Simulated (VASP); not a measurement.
Hf3ZrS8:

```
Zr Hf S
1.0
     5.95821   -3.58115    0.00000
     5.95821    3.58115    0.00000
     0.00000    0.00000    6.20273
Zr Hf S
1 3 8
Cartesian
  5.9582 0.0000 3.1014
  5.9582 -1.7906 0.0000
  5.9582 1.7906 0.0000
  0.0000 0.0000 3.1014
  10.5100 0.0000 1.0338
  4.5518 0.0000 1.0338
  4.5518 -1.7906 4.1352
  4.5518 1.7906 4.1352
  7.3646 -1.7906 2.0676
  7.3646 1.7906 2.0676
  7.3646 0.0000 5.1689
  1.4064 0.0000 5.1689
```

| Item | Value |
| --- | --- |
| Program | VASP 6.6.1 |
| Task | relaxation of cell and atoms |
| Functional | PBE |
| Potentials or basis | VASP PAW PBE potentials, release 64 (Zr_sv, Hf_pv, S) |
| Cutoff | 600 eV |
| k mesh | 4 × 4 × 4 |
| Occupations | gaussian, width 0.1 eV |
| Spin | no spin polarisation |

At the start: pressure 7.2 GPa; volume 22.06 Å³/atom.

Where does the relaxation end?

Over 22 steps the energy falls by 38.8 meV/atom and the volume is 25.48 Å³/atom (+15.5 %); space group C2/m (No. 12, to 0.1 Å) before and after.

The path:
| step | energy change (eV) | largest force (eV/Å) | pressure (GPa) | volume (Å³) |
| --- | --- | --- | --- | --- |
| 1 | 0.0000 | 0.9149 | 7.21 | 264.70 |
| 2 | 0.3332 | 1.2325 | -7.39 | 304.57 |
| 3 | -0.3950 | 0.1821 | -0.06 | 280.65 |
| 4 | -0.3952 | 0.1736 | 0.08 | 280.30 |
| 5 | -0.3951 | 0.1672 | 0.20 | 279.98 |
| 6 | -0.4038 | 0.1066 | 0.21 | 280.66 |
| 7 | -0.4124 | 0.1177 | 0.24 | 282.27 |
| 8 | -0.4197 | 0.1425 | -0.14 | 284.69 |
| 9 | -0.4238 | 0.2175 | -0.73 | 288.70 |
| 10 | -0.4258 | 0.2122 | -0.70 | 289.00 |
| 11 | -0.4312 | 0.1952 | -0.62 | 289.92 |
| 12 | -0.4401 | 0.1611 | -0.46 | 291.76 |
| 13 | -0.4504 | 0.2430 | -0.10 | 295.42 |
| 14 | -0.4421 | 0.4216 | 0.68 | 302.70 |
| 15 | -0.4519 | 0.2966 | 0.17 | 297.66 |
| 16 | -0.4561 | 0.2121 | 0.12 | 299.08 |
| 17 | -0.4618 | 0.1430 | -0.02 | 303.33 |
| 18 | -0.4635 | 0.1021 | 0.00 | 303.83 |
| 19 | -0.4649 | 0.0454 | 0.04 | 304.56 |
| 20 | -0.4640 | 0.0955 | 0.11 | 306.02 |
| 21 | -0.4652 | 0.0519 | 0.06 | 305.03 |
| 22 | -0.4656 | 0.0333 | -0.03 | 305.79 |

Final structure:
```yaml
crystal:
  lattice:
    - [6.61184, -3.65495, -0.00034]
    - [6.61184, 3.65495, -0.00034]
    - [-0.00023, 0.00000, 6.32687]
  atoms:
    - { symbol: Zr, position: [0.50000, 0.50000, 0.50000] }
    - { symbol: Hf, position: [0.75054, 0.24946, 0.00000] }
    - { symbol: Hf, position: [0.24946, 0.75054, 0.00000] }
    - { symbol: Hf, position: [0.00000, 0.00000, 0.50000] }
    - { symbol: S, position: [0.89091, 0.89091, 0.16683] }
    - { symbol: S, position: [0.39063, 0.39063, 0.16340] }
    - { symbol: S, position: [0.64272, 0.13816, 0.66820] }
    - { symbol: S, position: [0.13816, 0.64272, 0.66820] }
    - { symbol: S, position: [0.86184, 0.35728, 0.33180] }
    - { symbol: S, position: [0.35728, 0.86184, 0.33180] }
    - { symbol: S, position: [0.60937, 0.60937, 0.83660] }
    - { symbol: S, position: [0.10909, 0.10909, 0.83317] }
```

Caveat: the volume moved by over 15 % at a fixed basis, so the end points are rough.

Run time: the PBE cell relaxation behind this (12 atoms in its input) took 38 min (wall time) on 4 MPI ranks of Intel Xeon Platinum 8488C (Sapphire Rapids). Command: `mpirun -np 4 vasp_std > vasp.out`. The host was shared with other jobs.
